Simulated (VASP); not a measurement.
Crystal: CuO.

```
CELL_PARAMETERS angstrom
1.99097 -2.15355 0.00000
1.99097 2.15355 0.00000
0.00000 0.00000 5.15593
ATOMIC_POSITIONS crystal
Cu 0.00000 0.50000 0.00000
Cu 0.50000 0.00000 0.50000
O 0.50000 0.50000 0.25000
O 0.50000 0.50000 0.75000
```

Base run:

| Quantity | Value |
| --- | --- |
| Program | VASP 6.6.1 |
| Functional | PBEsol |
| Potentials or basis | VASP PAW PBE potentials, release 64 (Cu_sv_GW, O) |
| Cutoff | 820 eV |
| k mesh | 14 × 14 × 8 |
| Occupations | fermi-dirac, width 0.5 eV |
| Spin | no spin polarisation |

Its results: band gap on the k mesh zero (bands 25 and 26 overlap by 1.13 eV); pressure -4.5 GPa.

**Question.** The run is repeated on the same cell with these changes: occupations from fermi-dirac, width 0.5 eV to gaussian, width 0.02 eV. What comes out?

**Answer.** Band gap on the k mesh zero (bands 25 and 26 overlap by 1.10 eV); pressure -6.9 GPa.

Caveats: the cell stands under tension; the PAW data sets were made with another functional, which shifts forces and pressure a little; semilocal functionals often make such compounds metallic where correlation or magnetic order opens a gap, which also shifts bond lengths; so wide a smearing shifts energies and pressures (at least some runs).

Of two timed runs behind this (PBEsol single point; inputs of 4 atoms), the shorter took 8.8 min of wall time and the longer 9.9 min, on one MPI rank of Intel Xeon 6975P-C (Granite Rapids) or Intel Xeon Platinum 8488C (Sapphire Rapids). Launch command: `mpirun -np 1 vasp_std > vasp.out`. The hosts were shared with other jobs.
